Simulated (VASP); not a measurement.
# Ni (Fm-3m) in VASP: a series of runs

Ni is run at these levels: PBE; tasks: single point.

All numbers are computed with VASP 6.6.1; they aren't measurements. Logs are shortened: lines on timing, memory, paths and dates and some standing lists are left out, and cuts for length are marked.

## (1) The cell of the first run

It takes space group Fm-3m (No. 225, cubic). Conventional cell: a = 3.534 Å, b = 3.534 Å, c = 3.534 Å, α = 90.00°, β = 90.00°, γ = 90.00°. Within 3.3 Å of Ni (site symmetry m-3m) lie 12 Ni at 2.50 Å.

## (2) Single point, PBE, collinear spin, zero start

INCAR

```
PREC = Accurate ; ENCUT = 600
EDIFF = 1E-6 ; ISMEAR = -1
SIGMA = 0.1 ; LREAL = F
LASPH = T ; NELM = 200
ALGO = Normal ; ISIF = 2
LWAVE = F ; LCHARG = F
ISPIN = 2 ; MAGMOM = 0
LORBIT = 11 ; NUPDOWN = 0.0
LMAXMIX = 4 ; GGA = PE
NBANDS = 15 ; GGA_COMPAT = F
```

KPOINTS

```
Automatic mesh
0
Gamma
  13 13 13
```

POSCAR

```
Ni
1.0
    0.0000000000      1.7672500000      1.7672500000
    1.7672500000      0.0000000000      1.7672500000
    1.7672500000      1.7672500000      0.0000000000
Ni
1
Direct
    0.0000000000      0.0000000000      0.0000000000
```

Potentials or basis: VASP PAW PBE potentials, release 64 (Ni).

Started as:

```bash
> cat potpaw_PBE.64/Ni/POTCAR > POTCAR
> mpirun -np 1 vasp_std > vasp.out
```

OUTCAR:

```text
PREC = Accurate
   ENCUT = 600
   EDIFF = 1E-6
   ISMEAR = -1
   LREAL = F
   LASPH = T
   NELM = 200
   ISIF = 2
   ISPIN = 2
   LORBIT = 11
   NUPDOWN = 0.0
   GGA = PE

 ion  position               nearest neighbor table
   1  0.000  0.000  0.000-

  LATTYP: Found a face centered cubic cell.
 ALAT       =     3.5345000000

  Lattice vectors:

 A1 = (   0.0000000000,   1.7672500000,   1.7672500000)
 A2 = (   1.7672500000,   0.0000000000,   1.7672500000)
 A3 = (   1.7672500000,   1.7672500000,   0.0000000000)

Analysis of symmetry for initial positions (statically):
=====================================================================
 Subroutine PRICEL returns:
 Original cell was already a primitive cell.

 Routine SETGRP: Setting up the symmetry group for a
 face centered cubic supercell.

 Subroutine GETGRP returns: Found 48 space group operations
 (whereof 48 operations were pure point group operations)
 out of a pool of 48 trial point group operations.

The static configuration has the point symmetry O_h .

Analysis of symmetry for dynamics (positions and initial velocities):
=====================================================================
 Subroutine PRICEL returns:
 Original cell was already a primitive cell.

 Routine SETGRP: Setting up the symmetry group for a
 face centered cubic supercell.

 Subroutine GETGRP returns: Found 48 space group operations
 (whereof 48 operations were pure point group operations)
 out of a pool of 48 trial point group operations.

The dynamic configuration has the point symmetry O_h .

Analysis of structural, dynamic, and magnetic symmetry:
=====================================================================
 Subroutine PRICEL returns:
 Original cell was already a primitive cell.

 Routine SETGRP: Setting up the symmetry group for a
 face centered cubic supercell.

 Subroutine GETGRP returns: Found 48 space group operations
 (whereof 48 operations were pure point group operations)
 out of a pool of 48 trial point group operations.

The overall configuration has the point symmetry O_h .

 Subroutine INISYM returns: Found 48 space group operations
 (whereof 48 operations are pure point group operations),
 and found     1 'primitive' translations

----------------------------------------------------------------------------------------

                                     Primitive cell

  volume of cell :      11.0389

  direct lattice vectors                    reciprocal lattice vectors
     0.000000000  1.767250000  1.767250000    -0.282925449  0.282925449  0.282925449
     1.767250000  0.000000000  1.767250000     0.282925449 -0.282925449  0.282925449
     1.767250000  1.767250000  0.000000000     0.282925449  0.282925449 -0.282925449

  length of vectors
     2.499268918  2.499268918  2.499268918     0.490041253  0.490041253  0.490041253

  position of ions in fractional coordinates (direct lattice)
     0.000000000  0.000000000  0.000000000

  ion indices of the primitive-cell ions
   primitive index   ion index
                 1           1

----------------------------------------------------------------------------------------

 KPOINTS: Automatic mesh

Automatic generation of k-mesh.
 Grid dimensions read from file:
 generate k-points for:   13   13   13

 Generating k-lattice:

  Cartesian coordinates                     Fractional coordinates (reciprocal lattice)
    -0.021763496  0.021763496  0.021763496     0.076923077  0.000000000  0.000000000
     0.021763496 -0.021763496  0.021763496     0.000000000  0.076923077  0.000000000
     0.021763496  0.021763496 -0.021763496     0.000000000  0.000000000  0.076923077

  Length of vectors
     0.037695481  0.037695481  0.037695481

  Shift w.r.t. Gamma in fractional coordinates (k-lattice)
     0.000000000  0.000000000  0.000000000

 Subroutine IBZKPT returns following result:
 ===========================================

 Found     84 irreducible k-points:

 Following reciprocal coordinates:
            Coordinates               Weight
  0.000000  0.000000  0.000000      1.000000
  0.076923  0.000000  0.000000      8.000000
  0.153846  0.000000  0.000000      8.000000
  0.230769  0.000000  0.000000      8.000000
  0.307692  0.000000  0.000000      8.000000
  0.384615  0.000000  0.000000      8.000000
[... 16 lines left out ...]
  0.384615  0.153846  0.000000     24.000000
  0.461538  0.153846  0.000000     24.000000
 [... further k-points ...]
   k-points           NKPTS =     84   k-points in BZ     NKDIM =     84   number of bands    NBANDS=     15
   number of dos      NEDOS =    301   number of ions     NIONS =      1
   total plane-waves  NPLWV =   8000
   dimension x,y,z NGX =    20 NGY =   20 NGZ =   20
   dimension x,y,z NGXF=    40 NGYF=   40 NGZF=   40
   ions per type =               1
   NGX,Y,Z   is equivalent  to a cutoff of  13.30, 13.30, 13.30 a.u.
   NGXF,Y,Z  is equivalent  to a cutoff of  26.61, 26.61, 26.61 a.u.
 SYSTEM =  unknown system
   PREC   = accura    normal or accurate (medium, high low for compatibility)
   ISTART =      0    job   : 0-new  1-cont  2-samecut
   ICHARG =      2    charge: 1-file 2-atom 10-const
   ISPIN  =      2    spin polarized calculation?
   LNONCOLLINEAR =      F non collinear calculations
   LSORBIT =      F    spin-orbit coupling
   LASPH  =      T    aspherical Exc in radial PAW
   ENCUT  =  600.0 eV  44.10 Ry    6.64 a.u.   4.99  4.99  4.99*2*pi/ulx,y,z
   NELM   =    200;   NELMIN=  2; NELMDL= -5     # of ELM steps
   EDIFF  = 0.1E-05   stopping-criterion for ELM
   LREAL  =      F    real-space projection
   EDIFFG = 0.1E-04   stopping-criterion for IOM
   NSW    =      0    number of steps for IOM
   IBRION =     -1    ionic relax: 0-MD 1-quasi-New 2-CG
   NFREE  =      0    steps in history (QN), initial steepest desc. (CG)
   ISIF   =      2    stress and relaxation
   ISYM   =      2    0-nonsym 1-usesym 2-fastsym
   POTIM  = 0.5000    time-step for ionic-motion
   TEBEG  =    0.0;   TEEND  =   0.0 temperature during run
   PSTRESS=    0.0 pullay stress
   NELECT =      10.0000    total number of electrons
   NUPDOWN=       0.0000    fix difference up-down
   EMIN   =  10.00;   EMAX   =-10.00  energy-range for DOS
   EFERMI =   0.00;   METHOD = LEGACY
   ISMEAR =    -1;   SIGMA  =   0.10  broadening in eV -4-tet -1-fermi 0-gaus
   EFERMI_NEDOS =   21; number of points for ismear=-14 and -15
   IALGO  =     38    algorithm
   IMIX   =      4    mixing-type and parameters
     AMIX     =   0.40;   BMIX     =  1.00
     AMIX_MAG =   1.60;   BMIX_MAG =  1.00
  volume/ion in A,a.u.               =      11.04        74.49
  Fermi-wavevector in a.u.,A,eV,Ry     =   1.584043  2.993406 34.139613  2.509191
  Thomas-Fermi vector in A             =   2.683721
   LORBIT       =     11    0 simple, 1 ext, 2 COOP (PROOUT), +10 PAW based schemes
   GGA     = PE    functional components
   LHFCALC =     F    Hartree Fock is set to
   AEXX    =    0.0000 exact exchange contribution
   IVDW    =     0    specifies the selected vdW correction
   LEPSILON=     F    determine dielectric tensor
   LRPA    =     F    only Hartree local field effects (RPA)
 spin polarized calculation
  energy-cutoff  :      600.00
  volume of cell :       11.04
 maximum number of plane-waves:       379
   NGX =  9   NGY =  9   NGZ =  9

 number of electron      10.0000010 magnetization      -0.0000000

 number of electron      10.0000010 magnetization       0.0000000

 Free energy of the ion-electron system (eV)
  ---------------------------------------------------
  ext. energy  EPLUGINS =         0.00000000
  ---------------------------------------------------
  free energy    TOTEN  =        -5.46082901 eV

  energy without entropy =       -5.37006495  energy(sigma->0) =       -5.41544698

 E-fermi :   9.0116     XC(G=0): -13.1686

 val. band max:        9.0026197629   @ k =  -0.4615   0.3077   0.0000
 cond. band min:       9.0144788759   @ k =   0.4615   0.2308   0.0000
 fundamental gap:      0.0118591130
 Fermi energy:         9.0116420738

 spin component 1

 k-point     1 :       0.0000    0.0000    0.0000
  band No.  band energies     occupation
      1       0.2450      1.00000
      2       7.1752      1.00000
      3       7.1752      1.00000
      4       7.1752      1.00000
      5       8.2455      0.99953
      6       8.2455      0.99953
      7      32.6904      0.00000
      8      36.5112      0.00000
      9      36.5112      0.00000
     10      36.5112      0.00000
     11      39.4683      0.00000
     12      39.4683      0.00000
     13      39.4683      0.00000
     14      42.3391      0.00000
     15      48.6429      0.00000

 k-point     2 :       0.0769    0.0000    0.0000
  band No.  band energies     occupation
      1       0.4737      1.00000
      2       7.1141      1.00000
      3       7.2256      1.00000
      4       7.2256      1.00000
      5       8.2245      0.99962
      6       8.2245      0.99962
      7      31.8176      0.00000
      8      34.3529      0.00000
      9      36.0149      0.00000
     10      36.0149      0.00000
     11      40.2179      0.00000
     12      40.2179      0.00000
     13      40.5962      0.00000
     14      44.3160      0.00000
     15      46.7417      0.00000
[... 365 lines left out ...]
      3       7.0945      1.00000
      4       7.6191      1.00000
      5       8.8713      0.80270
      6       9.1156      0.26118
      7      20.1936      0.00000
      8      29.0901      0.00000
      9      29.2747      0.00000
     10      31.9953      0.00000
     11      41.2559      0.00000
     12      42.0713      0.00000
     13      43.0114      0.00000
     14      47.5188      0.00000
     15      54.3377      0.00000

 k-point    24 :       0.4615    0.1538    0.0000
  band No.  band energies     occupation
      1       4.9542      1.00000
      2       6.6372      1.00000
      3       7.1249      1.00000
      4       7.5221      1.00000
      5       8.9899      0.55420
      6      10.2214      0.00001
      7      17.0891      0.00000
      8      27.8302      0.00000
      9      29.4694      0.00000
     10      31.5945      0.00000
     11      41.4825      0.00000
     12      41.7223      0.00000
     13      44.6315      0.00000
     14      47.9503      0.00000
     15      55.9178      0.00000

 [... further k-points ...]

 spin component 2

 k-point     1 :       0.0000    0.0000    0.0000
  band No.  band energies     occupation
      1       0.2450      1.00000
      2       7.1752      1.00000
      3       7.1752      1.00000
      4       7.1752      1.00000
      5       8.2455      0.99953
      6       8.2455      0.99953
      7      32.6904      0.00000
      8      36.5112      0.00000
      9      36.5112      0.00000
     10      36.5112      0.00000
     11      39.4683      0.00000
     12      39.4683      0.00000
     13      39.4683      0.00000
     14      42.3391      0.00000
     15      48.6430      0.00000

 k-point     2 :       0.0769    0.0000    0.0000
  band No.  band energies     occupation
      1       0.4737      1.00000
      2       7.1141      1.00000
      3       7.2256      1.00000
      4       7.2256      1.00000
      5       8.2245      0.99962
      6       8.2245      0.99962
      7      31.8176      0.00000
      8      34.3529      0.00000
      9      36.0149      0.00000
     10      36.0149      0.00000
     11      40.2179      0.00000
     12      40.2179      0.00000
     13      40.5962      0.00000
     14      44.3160      0.00000
     15      46.7418      0.00000
[... 365 lines left out ...]
      3       7.0945      1.00000
      4       7.6191      1.00000
      5       8.8713      0.80270
      6       9.1156      0.26118
      7      20.1936      0.00000
      8      29.0901      0.00000
      9      29.2747      0.00000
     10      31.9953      0.00000
     11      41.2560      0.00000
     12      42.0713      0.00000
     13      43.0114      0.00000
     14      47.5188      0.00000
     15      54.3377      0.00000

 k-point    24 :       0.4615    0.1538    0.0000
  band No.  band energies     occupation
      1       4.9542      1.00000
      2       6.6372      1.00000
      3       7.1249      1.00000
      4       7.5221      1.00000
      5       8.9899      0.55420
      6      10.2214      0.00001
      7      17.0891      0.00000
      8      27.8302      0.00000
      9      29.4694      0.00000
     10      31.5945      0.00000
     11      41.4825      0.00000
     12      41.7223      0.00000
     13      44.6315      0.00000
     14      47.9503      0.00000
     15      55.9178      0.00000

 [... further k-points ...]

------------------------ aborting loop because EDIFF is reached ----------------------------------------

  FORCE on cell =-STRESS in cart. coord.  units (eV):
  Direction    XX          YY          ZZ          XY          YZ          ZX
  --------------------------------------------------------------------------------------
  -------------------------------------------------------------------------------------
  Total       -0.2195096     -0.2195096     -0.2195096      0.0000000      0.0000000     -0.0000000
  in kB      -31.8595808    -31.8595808    -31.8595808      0.0000000      0.0000000     -0.0000000
  external PRESSURE =     -31.8595808 kB  Pullay stress =       0.0000000 kB

 VOLUME and BASIS-vectors are now :
 -----------------------------------------------------------------------------
  energy-cutoff  :      600.00
  volume of cell :       11.04
      direct lattice vectors                 reciprocal lattice vectors
     0.000000000  1.767250000  1.767250000    -0.282925449  0.282925449  0.282925449
     1.767250000  0.000000000  1.767250000     0.282925449 -0.282925449  0.282925449
     1.767250000  1.767250000  0.000000000     0.282925449  0.282925449 -0.282925449

 POSITION                                       TOTAL-FORCE (eV/Angst)
 -----------------------------------------------------------------------------------
      0.00000      0.00000      0.00000         0.000000     -0.000000      0.000000
 -----------------------------------------------------------------------------------
    total drift:                                0.000000     -0.000000      0.000000

  FREE ENERGIE OF THE ION-ELECTRON SYSTEM (eV)
  ---------------------------------------------------
  free  energy   TOTEN  =        -5.4608290107 eV

  energy  without entropy=       -5.3700649456  energy(sigma->0) =       -5.41544698

 total charge

# of ion       s       p       d       tot
------------------------------------------
    1        0.488   0.481   8.318   9.287

 magnetization (x)

# of ion       s       p       d       tot
------------------------------------------
    1       -0.000   0.000  -0.000  -0.000
```

Run time: 22 s. Hardware: 1 thread of Intel Xeon (Emerald Rapids), shared host; peak memory 0.15 GiB.

Results:

```
Free energy                                           : -5.4608 eV
Pressure                                              : -3.2 GPa
Net moment                                            : 0.00 μB per cell
Valence electrons inside the program's atomic spheres : Ni 9.29
```

Caveat: the cell stands under tension; the total moment is fixed, so each spin has its own Fermi level.

## (3) Single point, PBE, collinear spin, ferromagnetic start

INCAR

```
SYSTEM = Ni
PREC = Accurate
ENCUT = 600
EDIFF = 1E-6
ISMEAR = -1
SIGMA = 0.1
LREAL = .False.
LASPH = .True.
NELM = 200
ALGO = Normal
ISIF = 2
LWAVE = .False.
LCHARG = .False.
ISPIN = 2
MAGMOM = 0.2
LORBIT = 11
LMAXMIX = 4
GGA = PE
NBANDS = 15
GGA_COMPAT = .False.
```

KPOINTS

```
Automatic mesh
0
Gamma
  13 13 13
  0 0 0
```

POSCAR is that of step 2.

Potentials or basis: VASP PAW PBE potentials, release 64 (Ni).

Started as:

```bash
> cat potpaw_PBE.64/Ni/POTCAR > POTCAR
> mpirun -np 1 vasp_std > vasp.out
```

OUTCAR:

```text
SYSTEM = Ni
   PREC = Accurate
   ENCUT = 600
   EDIFF = 1E-6
   ISMEAR = -1
   LREAL = .False.
   LASPH = .True.
   NELM = 200
   ISIF = 2
   ISPIN = 2
   LORBIT = 11
   GGA = PE

 ion  position               nearest neighbor table
   1  0.000  0.000  0.000-

  LATTYP: Found a face centered cubic cell.
 ALAT       =     3.5345000000

  Lattice vectors:

 A1 = (   0.0000000000,   1.7672500000,   1.7672500000)
 A2 = (   1.7672500000,   0.0000000000,   1.7672500000)
[... 1071 lines left out ...]
  -------------------------------------------------------------------------------------
  Total       -0.1696330     -0.1696330     -0.1696330      0.0000000      0.0000000      0.0000000
  in kB      -24.6205020    -24.6205020    -24.6205020      0.0000000      0.0000000      0.0000000
  external PRESSURE =     -24.6205020 kB  Pullay stress =       0.0000000 kB

 VOLUME and BASIS-vectors are now :
 -----------------------------------------------------------------------------
  energy-cutoff  :      600.00
  volume of cell :       11.04
      direct lattice vectors                 reciprocal lattice vectors
     0.000000000  1.767250000  1.767250000    -0.282925449  0.282925449  0.282925449
     1.767250000  0.000000000  1.767250000     0.282925449 -0.282925449  0.282925449
     1.767250000  1.767250000  0.000000000     0.282925449  0.282925449 -0.282925449

 POSITION                                       TOTAL-FORCE (eV/Angst)
 -----------------------------------------------------------------------------------
      0.00000      0.00000      0.00000        -0.000000     -0.000000      0.000000
 -----------------------------------------------------------------------------------
    total drift:                                0.000000      0.000000      0.000000

  FREE ENERGIE OF THE ION-ELECTRON SYSTEM (eV)
  ---------------------------------------------------
  free  energy   TOTEN  =        -5.4984018583 eV

  energy  without entropy=       -5.4457702954  energy(sigma->0) =       -5.47208608

 total charge

# of ion       s       p       d       tot
------------------------------------------
    1        0.491   0.485   8.308   9.285

 magnetization (x)

# of ion       s       p       d       tot
------------------------------------------
    1       -0.006  -0.023   0.663   0.634
```

OSZICAR:

```text
N       E                     dE             d eps       ncg     rms          rms(c)
DAV:   1     0.359689433003E+02    0.35969E+02   -0.46590E+03  5287   0.955E+02
DAV:   2    -0.485939358082E+01   -0.40828E+02   -0.37821E+02  5726   0.174E+02
DAV:   3    -0.649961007818E+01   -0.16402E+01   -0.16209E+01  6146   0.335E+01
DAV:   4    -0.650981462023E+01   -0.10205E-01   -0.10202E-01  6218   0.255E+00
DAV:   5    -0.650993903492E+01   -0.12441E-03   -0.12441E-03  6276   0.256E-01    0.964E+00
DAV:   6    -0.584784659397E+01    0.66209E+00   -0.13993E+01  7294   0.406E+01    0.608E+00
DAV:   7    -0.549967155186E+01    0.34818E+00   -0.25943E+00  6868   0.157E+01    0.215E+00
DAV:   8    -0.550080153294E+01   -0.11300E-02   -0.62403E-02  6275   0.183E+00    0.735E-01
DAV:   9    -0.549825475837E+01    0.25468E-02   -0.67882E-03  7509   0.491E-01    0.353E-01
DAV:  10    -0.549838146378E+01   -0.12671E-03   -0.22274E-04  6518   0.124E-01    0.211E-01
DAV:  11    -0.549839441455E+01   -0.12951E-04   -0.82513E-04  7148   0.212E-01    0.332E-02
DAV:  12    -0.549840091794E+01   -0.65034E-05   -0.14590E-05  6341   0.310E-02    0.225E-02
DAV:  13    -0.549840185834E+01   -0.94040E-06   -0.25951E-06  5135   0.126E-02
   1 F= -.54984019E+01 E0= -.54720861E+01  d E =-.526316E-01  mag=     0.6215
```

stdout:

```text
POSCAR found type information on POSCAR Ni
 POSCAR found :  1 types and       1 ions
 scaLAPACK will be used
 LDA part: xc-table for (Slater+PW92), standard interpolation
 POSCAR, INCAR and KPOINTS ok, starting setup
 FFT: planning ... GRIDC
 FFT: planning ... GRID_SOFT
 FFT: planning ... GRID
 WAVECAR not read
 entering main loop
```

Run time: 26 s. Hardware: 1 thread of Intel Xeon 8481C, shared host; peak memory 0.15 GiB.

What came out:

```yaml
Free_energy: -5.4984 eV
Pressure: -2.5 GPa
Net_moment: 0.62 μB per cell
Site_moments: Ni +0.63 μB
Valence_electrons_inside_the_program's_atomic_spheres: Ni 9.29
```
